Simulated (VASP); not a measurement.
# ZrH3 (P1) in VASP: further runs

Runs on ZrH3. Level: PBEsol. Tasks: single point.

All numbers are computed with VASP 6.6.1; they aren't measurements. Logs are shortened: lines on timing, memory, paths and dates and some standing lists are left out, and cuts for length are marked.

## (1) The cell of the first run

The typed cell holds 4 atoms: a = 3.126 Å, b = 3.126 Å, c = 3.126 Å, α = 90.00°, β = 90.00°, γ = 90.00°.

## (2) Single point, PBEsol

INCAR reads:

```
SYSTEM = ZrH3
ALGO     = Normal         ! electronic algorithm
EDIFF    = 1E-6           ! SCF threshold, eV
ENCUT    = 500            ! plane-wave cutoff, eV
GGA      = PS             ! functional
GGA_COMPAT= .False.      
ISIF     = 2              ! what is computed and relaxed
ISMEAR   = -1             ! smearing method
LASPH    = .True.         ! aspherical terms in the spheres
LCHARG   = .True.         ! write CHGCAR
LELF     = .True.         ! ELF
LREAL    = .False.        ! projectors in reciprocal space
LVHAR    = .True.       
LWAVE    = .False.        ! write WAVECAR
NBANDS   = 16             ! bands
NELM     = 120            ! most SCF steps
PREC     = Accurate       ! precision mode
SIGMA    = 0.1            ! smearing width, eV
```

KPOINTS reads:

```
k-points
0
Gamma
  4 4 4
  0 0 0
```

POSCAR reads:

```
ZrH3
1.0
    3.1260380000      0.0000000000      0.0000000000
    0.0000000000      3.1260380000      0.0000000000
    0.0000000000      0.0000000000      3.1260380000
Zr H
1 3
Direct
    0.0000528017      0.0003997094     -0.0002325265
   -0.0027146510      0.4592282239      0.4986368484
    0.4941756680     -0.0183147705      0.5110926840
    0.5037604355      0.5229128871      0.0113140934
```

Potentials or basis: VASP PAW PBE potentials, release 64 (Zr_sv, H).

Run with:

```
> cat potpaw_PBE.64/Zr_sv/POTCAR potpaw_PBE.64/H/POTCAR > POTCAR
> mpirun -np 1 vasp_std > vasp.out
```

OUTCAR:

```text
SYSTEM = ZrH3
   EDIFF = 1E-6
   ENCUT = 500
   GGA = PS
   ISIF = 2
   ISMEAR = -1
   LASPH = .True.
   LREAL = .False.
   NELM = 120
   PREC = Accurate

 ion  position               nearest neighbor table
   1  0.000  0.000  1.000-   2 2.12   2 2.12   4 2.15   4 2.17   3 2.17   3 2.20   3 2.22   3 2.25
                             4 2.25   4 2.27   2 2.30   2 2.31
   2  0.997  0.459  0.499-   1 2.12   1 2.12   1 2.30   1 2.31
   3  0.494  0.982  0.511-   1 2.17   1 2.20   1 2.22   1 2.25
   4  0.504  0.523  0.011-   1 2.15   1 2.17   1 2.25   1 2.27

  LATTYP: Found a simple cubic cell.
 ALAT       =     3.1260380000

  Lattice vectors:

 A1 = (   3.1260380000,   0.0000000000,   0.0000000000)
 A2 = (   0.0000000000,   3.1260380000,   0.0000000000)
 A3 = (   0.0000000000,   0.0000000000,   3.1260380000)

Analysis of symmetry for initial positions (statically):
=====================================================================
 Subroutine PRICEL returns:
 Original cell was already a primitive cell.

 Routine SETGRP: Setting up the symmetry group for a
 simple cubic supercell.

 Subroutine GETGRP returns: Found  1 space group operations
 (whereof  1 operations were pure point group operations)
 out of a pool of 48 trial point group operations.

The static configuration has the point symmetry C_1 .

Analysis of symmetry for dynamics (positions and initial velocities):
=====================================================================
 Subroutine PRICEL returns:
 Original cell was already a primitive cell.

 Routine SETGRP: Setting up the symmetry group for a
 simple cubic supercell.

 Subroutine GETGRP returns: Found  1 space group operations
 (whereof  1 operations were pure point group operations)
 out of a pool of 48 trial point group operations.

The dynamic configuration has the point symmetry C_1 .

 Subroutine INISYM returns: Found  1 space group operations
 (whereof  1 operations are pure point group operations),
 and found     1 'primitive' translations

----------------------------------------------------------------------------------------

                                     Primitive cell

  volume of cell :      30.5480

  direct lattice vectors                    reciprocal lattice vectors
     3.126038000  0.000000000  0.000000000     0.319893744  0.000000000  0.000000000
     0.000000000  3.126038000  0.000000000     0.000000000  0.319893744  0.000000000
     0.000000000  0.000000000  3.126038000     0.000000000  0.000000000  0.319893744

  length of vectors
     3.126038000  3.126038000  3.126038000     0.319893744  0.319893744  0.319893744

  position of ions in fractional coordinates (direct lattice)
     0.000052802  0.000399709  0.999767474
     0.997285349  0.459228224  0.498636848
     0.494175668  0.981685230  0.511092684
     0.503760435  0.522912887  0.011314093

  ion indices of the primitive-cell ions
   primitive index   ion index
                 1           1
                 2           2
                 3           3
                 4           4

----------------------------------------------------------------------------------------

 KPOINTS: k-points

Automatic generation of k-mesh.
 Grid dimensions read from file:
 generate k-points for:    4    4    4

 Generating k-lattice:

  Cartesian coordinates                     Fractional coordinates (reciprocal lattice)
     0.079973436  0.000000000  0.000000000     0.250000000  0.000000000  0.000000000
     0.000000000  0.079973436  0.000000000     0.000000000  0.250000000  0.000000000
     0.000000000  0.000000000  0.079973436     0.000000000  0.000000000  0.250000000

  Length of vectors
     0.079973436  0.079973436  0.079973436

  Shift w.r.t. Gamma in fractional coordinates (k-lattice)
     0.000000000  0.000000000  0.000000000

 Subroutine IBZKPT returns following result:
 ===========================================

 Found     36 irreducible k-points:

 Following reciprocal coordinates:
            Coordinates               Weight
  0.000000  0.000000  0.000000      1.000000
  0.250000  0.000000  0.000000      2.000000
  0.000000  0.250000  0.000000      2.000000
  0.000000  0.000000  0.250000      2.000000
  0.500000  0.000000  0.000000      1.000000
  0.000000  0.500000  0.000000      1.000000
[... 16 lines left out ...]
  0.250000  0.250000  0.250000      2.000000
 -0.250000  0.250000  0.250000      2.000000
 [... further k-points ...]
   k-points           NKPTS =     36   k-points in BZ     NKDIM =     36   number of bands    NBANDS=     16
   number of dos      NEDOS =    301   number of ions     NIONS =      4
   total plane-waves  NPLWV =  13824
   dimension x,y,z NGX =    24 NGY =   24 NGZ =   24
   dimension x,y,z NGXF=    48 NGYF=   48 NGZF=   48
   ions per type =               1   3
   NGX,Y,Z   is equivalent  to a cutoff of  12.76, 12.76, 12.76 a.u.
   NGXF,Y,Z  is equivalent  to a cutoff of  25.53, 25.53, 25.53 a.u.
 SYSTEM =  ZrH3
   PREC   = accura    normal or accurate (medium, high low for compatibility)
   ISTART =      0    job   : 0-new  1-cont  2-samecut
   ICHARG =      2    charge: 1-file 2-atom 10-const
   ISPIN  =      1    spin polarized calculation?
   LNONCOLLINEAR =      F non collinear calculations
   LSORBIT =      F    spin-orbit coupling
   LASPH  =      T    aspherical Exc in radial PAW
   ENCUT  =  500.0 eV  36.75 Ry    6.06 a.u.   5.70  5.70  5.70*2*pi/ulx,y,z
   NELM   =    120;   NELMIN=  2; NELMDL= -5     # of ELM steps
   EDIFF  = 0.1E-05   stopping-criterion for ELM
   LREAL  =      F    real-space projection
   EDIFFG = 0.1E-04   stopping-criterion for IOM
   NSW    =      0    number of steps for IOM
   IBRION =     -1    ionic relax: 0-MD 1-quasi-New 2-CG
   NFREE  =      0    steps in history (QN), initial steepest desc. (CG)
   ISIF   =      2    stress and relaxation
   ISYM   =      2    0-nonsym 1-usesym 2-fastsym
   POTIM  = 0.5000    time-step for ionic-motion
   TEBEG  =    0.0;   TEEND  =   0.0 temperature during run
   PSTRESS=    0.0 pullay stress
   NELECT =      15.0000    total number of electrons
   NUPDOWN=      -1.0000    fix difference up-down
   EMIN   =  10.00;   EMAX   =-10.00  energy-range for DOS
   EFERMI =   0.00;   METHOD = LEGACY
   ISMEAR =    -1;   SIGMA  =   0.10  broadening in eV -4-tet -1-fermi 0-gaus
   EFERMI_NEDOS =   21; number of points for ismear=-14 and -15
   IALGO  =     38    algorithm
   IMIX   =      4    mixing-type and parameters
     AMIX     =   0.40;   BMIX     =  1.00
     AMIX_MAG =   1.60;   BMIX_MAG =  1.00
  volume/ion in A,a.u.               =       7.64        51.54
  Fermi-wavevector in a.u.,A,eV,Ry     =   1.291549  2.440674 22.695874  1.668100
  Thomas-Fermi vector in A             =   2.423312
   LORBIT       =      0    0 simple, 1 ext, 2 COOP (PROOUT), +10 PAW based schemes
   GGA     = PS    functional components
   LHFCALC =     F    Hartree Fock is set to
   AEXX    =    0.0000 exact exchange contribution
   IVDW    =     0    specifies the selected vdW correction
   LEPSILON=     F    determine dielectric tensor
   LRPA    =     F    only Hartree local field effects (RPA)
 non-spin polarized calculation
  energy-cutoff  :      500.00
  volume of cell :       30.55
 maximum number of plane-waves:       804
 NGX is ok and might be reduce to    24
   NGX = 11   NGY = 11   NGZ = 11

 number of electron      15.0000002 magnetization

 Free energy of the ion-electron system (eV)
  ---------------------------------------------------
  ext. energy  EPLUGINS =         0.00000000
  ---------------------------------------------------
  free energy    TOTEN  =       -20.19811836 eV

  energy without entropy =      -20.15575937  energy(sigma->0) =      -20.17693887

 E-fermi :   8.0474     XC(G=0): -11.3042

 val. band max:        7.9006838087   @ k =   0.0000   0.5000   0.0000
 cond. band min:       8.1514375646   @ k =   0.2500   0.5000   0.2500
 fundamental gap:      0.2507537559
 Fermi energy:         8.0474146718

 k-point     1 :       0.0000    0.0000    0.0000
  band No.  band energies     occupation
      1     -41.4807      2.00000
      2     -19.2344      2.00000
      3     -19.2324      2.00000
      4     -19.2290      2.00000
      5      -2.4226      2.00000
      6       3.5328      2.00000
[... 8 lines left out ...]
     15      16.1965      0.00000
     16      20.8580      0.00000

 k-point     2 :       0.2500    0.0000    0.0000
  band No.  band energies     occupation
      1     -41.4461      2.00000
      2     -19.6221      2.00000
      3     -19.2004      2.00000
      4     -19.1961      2.00000
      5      -1.2984      2.00000
      6       3.4158      2.00000
[... 8 lines left out ...]
     15      18.5083      0.00000
     16      24.6346      0.00000

 k-point     3 :       0.0000    0.2500    0.0000
  band No.  band energies     occupation
      1     -41.4462      2.00000
      2     -19.6205      2.00000
      3     -19.2005      2.00000
      4     -19.1965      2.00000
      5      -1.3039      2.00000
      6       3.4047      2.00000
[... 8 lines left out ...]
     15      18.2362      0.00000
     16      24.9224      0.00000

 k-point     4 :       0.0000    0.0000    0.2500
  band No.  band energies     occupation
      1     -41.4460      2.00000
      2     -19.6191      2.00000
      3     -19.2012      2.00000
      4     -19.1989      2.00000
      5      -1.2958      2.00000
      6       3.4183      2.00000
[... 8 lines left out ...]
     15      18.3092      0.00000
     16      24.7266      0.00000
[... 324 lines left out ...]
 k-point    22 :       0.5000    0.0000    0.5000
  band No.  band energies     occupation
      1     -41.3447      2.00000
      2     -19.8571      2.00000
      3     -19.8549      2.00000
      4     -19.1033      2.00000
      5       0.8967      2.00000
      6       4.3039      2.00000
[... 8 lines left out ...]
     15      18.8007      0.00000
     16      18.8675      0.00000

 k-point    23 :       0.2500    0.2500    0.2500
  band No.  band energies     occupation
      1     -41.3792      2.00000
      2     -19.5590      2.00000
      3     -19.5082      2.00000
      4     -19.5009      2.00000
      5       0.3300      2.00000
      6       3.7999      2.00000
[... 8 lines left out ...]
     15      19.3707      0.00000
     16      19.7852      0.00000

 k-point    24 :      -0.2500    0.2500    0.2500
  band No.  band energies     occupation
      1     -41.3792      2.00000
      2     -19.5575      2.00000
      3     -19.5107      2.00000
      4     -19.4999      2.00000
      5       0.3313      2.00000
      6       3.7579      2.00000
[... 8 lines left out ...]
     15      19.2871      0.00000
     16      19.8828      0.00000

 [... further k-points ...]
[... 5 lines left out ...]
  --------------------------------------------------------------------------------------
  -------------------------------------------------------------------------------------
  Total       -0.7904988     -0.4762229     -0.6237463      0.0126180      0.0079471     -0.0076997
  in kB      -41.4599747    -24.9768765    -32.7141628      0.6617864      0.4168084     -0.4038308
  external PRESSURE =     -33.0503380 kB  Pullay stress =       0.0000000 kB

 VOLUME and BASIS-vectors are now :
 -----------------------------------------------------------------------------
  energy-cutoff  :      500.00
  volume of cell :       30.55
      direct lattice vectors                 reciprocal lattice vectors
     3.126038000  0.000000000  0.000000000     0.319893744  0.000000000  0.000000000
     0.000000000  3.126038000  0.000000000     0.000000000  0.319893744  0.000000000
     0.000000000  0.000000000  3.126038000     0.000000000  0.000000000  0.319893744

 POSITION                                       TOTAL-FORCE (eV/Angst)
 -----------------------------------------------------------------------------------
      0.00017      0.00125      3.12531        -0.019058     -0.145741      0.017761
      3.11755      1.43556      1.55876         0.015873      0.267396      0.053525
      1.54481      3.06879      1.59770         0.037550      0.097426     -0.030812
      1.57477      1.63465      0.03537        -0.034365     -0.219081     -0.040474
 -----------------------------------------------------------------------------------
    total drift:                               -0.000009      0.000034     -0.000009

  FREE ENERGIE OF THE ION-ELECTRON SYSTEM (eV)
  ---------------------------------------------------
  free  energy   TOTEN  =       -20.1981183597 eV

  energy  without entropy=      -20.1557593723  energy(sigma->0) =      -20.17693887
```

Run time: 24 s. Hardware: 1 thread of Intel Xeon 8259CL, shared host; peak memory 0.14 GiB.

Results:

| Property | Result |
| --- | --- |
| Free energy | -20.1981 eV |
| Pressure | -3.3 GPa |
| Largest force | 0.273 eV/Å |

Forces in eV/Å, atoms in the order of the input:
```
Zr  -0.019 -0.146  0.018
H    0.016  0.267  0.054
H    0.038  0.097 -0.031
H   -0.034 -0.219 -0.040
```

Stress tensor (GPa, compression positive):
```
-4.15  0.07 -0.04
 0.07 -2.50  0.04
-0.04  0.04 -3.27
```

Caveat: the k points lie up to 0.50 Å⁻¹ apart; the PAW data sets were made with another functional, which shifts forces and pressure a little.

(Continued in part 2 of 2.)
